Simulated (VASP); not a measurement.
Input of a VASP 6.6.1 run:

The input INCAR:

```
SYSTEM = MgS
PREC = Accurate ; ENCUT = 600
EDIFF = 1E-6 ; ISMEAR = 0
SIGMA = 0.02 ; LREAL = .FALSE.
LASPH = .TRUE. ; NELM = 120
ALGO = Normal ; ISIF = 2
LWAVE = .FALSE. ; LCHARG = .TRUE.
GGA = PE ; LELF = .TRUE.
LVHAR = .TRUE. ; NBANDS = 11
GGA_COMPAT = .FALSE.
```

KPOINTS

```
regular mesh
0
G
  8 8 8
  0 0 0
```

Contents of POSCAR:

```
MgS
1.0
    0.0000000000      2.5924141425      2.5924141425
    2.5924141425      0.0000000000      2.5924141425
    2.5924141425      2.5924141425      0.0000000000
Mg S
1 1
Direct
    0.0000000000      0.0000000000      0.0000000000
    0.5000000000      0.5000000000      0.5000000000
```

Potentials or basis: VASP PAW PBE potentials, release 64 (Mg, S).

Command:

```sh
$ cat potpaw_PBE.64/Mg/POTCAR potpaw_PBE.64/S/POTCAR > POTCAR
$ mpirun -np 1 vasp_std > vasp.out
```

**Question.** What does it give for the pressure?

**Answer.** 1.7 GPa.

**Question.** Estimate the band gap on the k mesh.

**Answer.** 2.80 eV (least direct gap 3.80 eV).

Caveat: the cell differs from its parent crystal (strained). A k mesh can miss the band edges.

Run time: the PBE single point behind this (2 atoms in its input) took 30 s of wall time on one MPI rank of AMD EPYC 7571. The host was shared, so the time is rough.
